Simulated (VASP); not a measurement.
# Nb in VASP: a series of runs, part 3 of 3

VASP 6.6.1.

## (6) Relaxation of cell and atoms, HSE06

This run uses another cell than the first one, of 18.92 Å³/atom.

Contents of POSCAR:

```
Nb
1.0
    0.0000000000      2.1150000000      2.1150000000
    2.1150000000      0.0000000000      2.1150000000
    2.1150000000      2.1150000000      0.0000000000
Nb
1
Direct
    0.0000000000      0.0000000000      0.0000000000
```

Contents of INCAR.step1:

```
PREC = Accurate
ENCUT = 600
EDIFF = 1E-5
ISMEAR = -1
SIGMA = 0.05
LREAL = F
LASPH = T
NELM = 60
ALGO = Normal
LWAVE = T
LCHARG = F
GGA = PE
NBANDS = 12
```

Contents of INCAR.step2:

```
PREC = Accurate
ENCUT = 600
EDIFF = 1E-6
ISMEAR = -1
SIGMA = 0.05
LREAL = F
LASPH = T
NELM = 60
ALGO = Normal
ISIF = 3
LWAVE = F
LCHARG = F
GGA = PE
LHFCALC = T
HFSCREEN = 0.2079
PRECFOCK = Normal
IBRION = 2
NSW = 60
EDIFFG = -0.01
ISTART = 1
```

Contents of KPOINTS:

```
regular mesh
0
Gamma
  6 6 6
```

Potentials or basis: VASP PAW PBE potentials, release 64 (Nb_sv).

The run is started by

```
$ cat potpaw_PBE.64/Nb_sv/POTCAR > POTCAR
$ cp INCAR.step1 INCAR
$ mpirun -np 1 vasp_std > vasp.out
$ cp INCAR.step2 INCAR
$ mpirun -np 1 vasp_std > vasp.out
```

OUTCAR:

```text
PREC = Accurate
   ENCUT = 600
   EDIFF = 1E-6
   ISMEAR = -1
   LREAL = F
   LASPH = T
   NELM = 60
   ISIF = 3
   GGA = PE
   LHFCALC = T
   HFSCREEN = 0.2079
   PRECFOCK = Normal
   IBRION = 2
   NSW = 60
   EDIFFG = -0.01
   ISTART = 1

 ion  position               nearest neighbor table
   1  0.000  0.000  0.000-

  LATTYP: Found a face centered cubic cell.
 ALAT       =     4.2300000000

  Lattice vectors:

 A1 = (   0.0000000000,   2.1150000000,   2.1150000000)
 A2 = (   2.1150000000,   0.0000000000,   2.1150000000)
 A3 = (   2.1150000000,   2.1150000000,   0.0000000000)

Analysis of symmetry for initial positions (statically):
=====================================================================
 Subroutine PRICEL returns:
 Original cell was already a primitive cell.

 Routine SETGRP: Setting up the symmetry group for a
 face centered cubic supercell.

 Subroutine GETGRP returns: Found 48 space group operations
 (whereof 48 operations were pure point group operations)
 out of a pool of 48 trial point group operations.

The static configuration has the point symmetry O_h .

Analysis of symmetry for dynamics (positions and initial velocities):
=====================================================================
 Subroutine PRICEL returns:
 Original cell was already a primitive cell.

 Routine SETGRP: Setting up the symmetry group for a
 face centered cubic supercell.

 Subroutine GETGRP returns: Found 48 space group operations
 (whereof 48 operations were pure point group operations)
 out of a pool of 48 trial point group operations.

The dynamic configuration has the point symmetry O_h .
[... 99 lines left out ...]
   NELECT =      13.0000    total number of electrons
   NUPDOWN=      -1.0000    fix difference up-down
   EMIN   =  10.00;   EMAX   =-10.00  energy-range for DOS
   EFERMI =   0.00;   METHOD = LEGACY
   ISMEAR =    -1;   SIGMA  =   0.05  broadening in eV -4-tet -1-fermi 0-gaus
   EFERMI_NEDOS =   21; number of points for ismear=-14 and -15
   IALGO  =     38    algorithm
   IMIX   =      1    mixing-type and parameters
     AMIX     =   0.40;   BMIX     =  1.00
     AMIX_MAG =   1.60;   BMIX_MAG =  1.00
  volume/ion in A,a.u.               =      18.92       127.69
  Fermi-wavevector in a.u.,A,eV,Ry     =   1.444560  2.729823 28.392005  2.086754
  Thomas-Fermi vector in A             =   2.562841
   LORBIT       =      0    0 simple, 1 ext, 2 COOP (PROOUT), +10 PAW based schemes
   GGA     = PE    functional components
   LHFCALC =     T    Hartree Fock is set to
   PRECFOCK=normal    Normal, Fast or Accurate (Low or Medium for compatibility)
   ENCUT4O =  -1.0   cutoff for four orbital integrals eV
   NKREDX  =     1    reduce k-point grid by
   NKREDY  =     1    reduce k-point grid by
   NKREDZ  =     1    reduce k-point grid by
   AEXX    =    0.2500 exact exchange contribution
   HFSCREEN=    0.2079 screening length (either q_TF or 0.3 A-1)
   HFSCREENC=   0.2079 screening length for correlation (either q_TF or 0.3 A-1)
   ENCUTFOCK=  -1.0 apply spherical cutoff to Coloumb kernel
   IVDW    =     0    specifies the selected vdW correction
   LEPSILON=     F    determine dielectric tensor
   LRPA    =     F    only Hartree local field effects (RPA)
 conjugate gradient relaxation of ions
 non-spin polarized calculation
  energy-cutoff  :      600.00
  volume of cell :       18.92
 maximum number of plane-waves:       641
  NGX = 18; NGY = 18; NGZ = 18

--------------------------------------- Ionic step        1  -------------------------------------------

 number of electron      13.0000001 magnetization

 Free energy of the ion-electron system (eV)
  ---------------------------------------------------
  ext. energy  EPLUGINS =         0.00000000
  ---------------------------------------------------
  free energy    TOTEN  =       -11.51132344 eV

  energy without entropy =      -11.50182129  energy(sigma->0) =      -11.50657236

------------------------ aborting loop because EDIFF is reached ----------------------------------------

  FORCE on cell =-STRESS in cart. coord.  units (eV):
  Direction    XX          YY          ZZ          XY          YZ          ZX
  --------------------------------------------------------------------------------------
  -------------------------------------------------------------------------------------
  Total       -0.3222528     -0.3222528     -0.3222528     -0.0000000      0.0000000     -0.0000000
  in kB      -27.2863982    -27.2863982    -27.2863982     -0.0000000      0.0000000     -0.0000000
  external PRESSURE =     -27.2863982 kB  Pullay stress =       0.0000000 kB
[... 57 lines left out ...]
--------------------------------------- Ionic step        3  -------------------------------------------

 number of electron      13.0000001 magnetization

 Free energy of the ion-electron system (eV)
  ---------------------------------------------------
  ext. energy  EPLUGINS =         0.00000000
  ---------------------------------------------------
  free energy    TOTEN  =       -11.51374070 eV

  energy without entropy =      -11.50345009  energy(sigma->0) =      -11.50859539

 E-fermi :  11.1048     XC(G=0): -10.1058

 val. band max:       10.9647461270   @ k =   0.5000   0.1667   0.0000
 cond. band min:      11.1767356610   @ k =   0.5000   0.0000   0.0000
 fundamental gap:      0.2119895339
 Fermi energy:        11.1047912919

 k-point     1 :       0.0000    0.0000    0.0000
  band No.  band energies     occupation
      1     -47.8178      2.00000
      2     -21.6890      2.00000
      3     -21.6890      2.00000
      4     -21.6890      2.00000
      5       3.6345      2.00000
      6      11.3239      0.02470
      7      11.3239      0.02470
      8      11.3239      0.02470
      9      14.5052      0.00000
     10      14.5053      0.00000
[... 221 lines left out ...]
  FREE ENERGIE OF THE ION-ELECTRON SYSTEM (eV)
  ---------------------------------------------------
  free  energy   TOTEN  =       -11.5137406971 eV

  energy  without entropy=      -11.5034500870  energy(sigma->0) =      -11.50859539

 reached required accuracy - stopping structural energy minimisation
```

OUTCAR.step1:

```text
PREC = Accurate
   ENCUT = 600
   EDIFF = 1E-5
   ISMEAR = -1
   LREAL = F
[... 443 lines left out ...]

 POSITION                                       TOTAL-FORCE (eV/Angst)
 -----------------------------------------------------------------------------------
      0.00000      0.00000      0.00000         0.000000     -0.000000      0.000000
 -----------------------------------------------------------------------------------
    total drift:                               -0.000000     -0.000000     -0.000000

  FREE ENERGIE OF THE ION-ELECTRON SYSTEM (eV)
  ---------------------------------------------------
  free  energy   TOTEN  =        -9.9031459135 eV

  energy  without entropy=       -9.8890002917  energy(sigma->0) =       -9.89607310
```

Wall time 1.6 h (1 thread of Intel Xeon 8259CL, shared host); peak memory 0.26 GiB.

Results:

| Item | Value |
| --- | --- |
| Free energy | -11.5137 eV |
| Relaxed volume | 18.65 Å³/atom |
| Relaxed cell | a = 2.977 Å, b = 2.977 Å, c = 2.977 Å, α = 60.00°, β = 60.00°, γ = 60.00° |
| Space group after relaxing (to 0.1 Å) | Fm-3m (No. 225) |
| Energy gained by relaxing | 2.4 meV/atom |
| Ionic steps | 3 |
| Pressure after relaxing | 0.0 GPa |
| Band gap on the k mesh | zero (an odd number of electrons rules out a gap without spin polarisation) |

The path:
| step | energy change (eV) | largest force (eV/Å) | pressure (GPa) | volume (Å³) |
| --- | --- | --- | --- | --- |
| 1 | 0.0000 | 0.0000 | -2.73 | 18.92 |
| 2 | 0.0090 | 0.0000 | 6.28 | 18.05 |
| 3 | -0.0024 | 0.0000 | 0.04 | 18.65 |

Final structure:
```cif
data_structure
_symmetry_space_group_name_H-M 'P 1'
_symmetry_Int_Tables_number 1
_cell_length_a 2.9765
_cell_length_b 2.9765
_cell_length_c 2.9765
_cell_angle_alpha 60.000
_cell_angle_beta 60.000
_cell_angle_gamma 60.000
_cell_volume 18.65
loop_
_atom_site_label
_atom_site_type_symbol
_atom_site_fract_x
_atom_site_fract_y
_atom_site_fract_z
_atom_site_occupancy
Nb1 Nb 0.00000 0.00000 0.00000 1
```

Caveat: the k points lie up to 0.43 Å⁻¹ apart in the final cell, too coarse for converged energies and pressures of a metal; the PAW data sets were made with another functional, which shifts forces and pressure a little.

## (7) Summary

| task | level | spin | cell | k mesh | cutoff (eV) | smearing | grid for exact exchange (PRECFOCK) | share of exact exchange | screening parameter | gap on the mesh (eV) | pressure (GPa) |
| --- | --- | --- | --- | --- | --- | --- | --- | --- | --- | --- | --- |
| single point | HSE06 | off | a = 2.979 Å, angles 60.0°, 1 atom | 6 × 6 × 6 | 520 | fermi-dirac 0.05 eV | Normal | 0.25 | 0.2079 1/Å | none | -0.5 |
| single point | PBE-based screened hybrid with 25 % exact exchange | off | a = 2.991 Å, angles 60.0°, 1 atom | 6 × 6 × 6 | 520 | fermi-dirac 0.05 eV | Normal | 0.25 | 0.3 1/Å | none | -2.6 |
| single point | BLYP+D4 | non-collinear, typed start | a = 2.957, b = 2.975 Å, angles 59.9, 61.5, 62.5°, 1 atom | 8 × 8 × 8 | 520 | gaussian 0.15 eV | - | - | - | none | -1.3 |
| single point | PBEsol | off | a = 2.991 Å, angles 60.0°, 1 atom | 16 × 16 × 16 | 500 | fermi-dirac 0.05 eV | - | - | - | none | -7.2 |
| relaxation of cell and atoms | HSE06 | off | relaxed from a = 2.991 Å, angles 60.0°, 1 atom | 6 × 6 × 6 | 600 | fermi-dirac 0.05 eV | Normal | 0.25 | 0.2079 1/Å | none | 0.0 |

Alike in all rows: potentials or basis VASP PAW PBE potentials, release 64 (Nb_sv).

Caveats: some runs use coarse meshes; the PAW data sets were made with another functional, which shifts forces and pressure a little; the stress differs along the axes, from -6 to 4 GPa (at least some runs); the cell stands under tension (at least some runs).

Total energies depend on the potentials used, so only differences within one code and one set of settings carry meaning.

The gap in the log of VASP goes by the Fermi energy; the results here count the filled bands.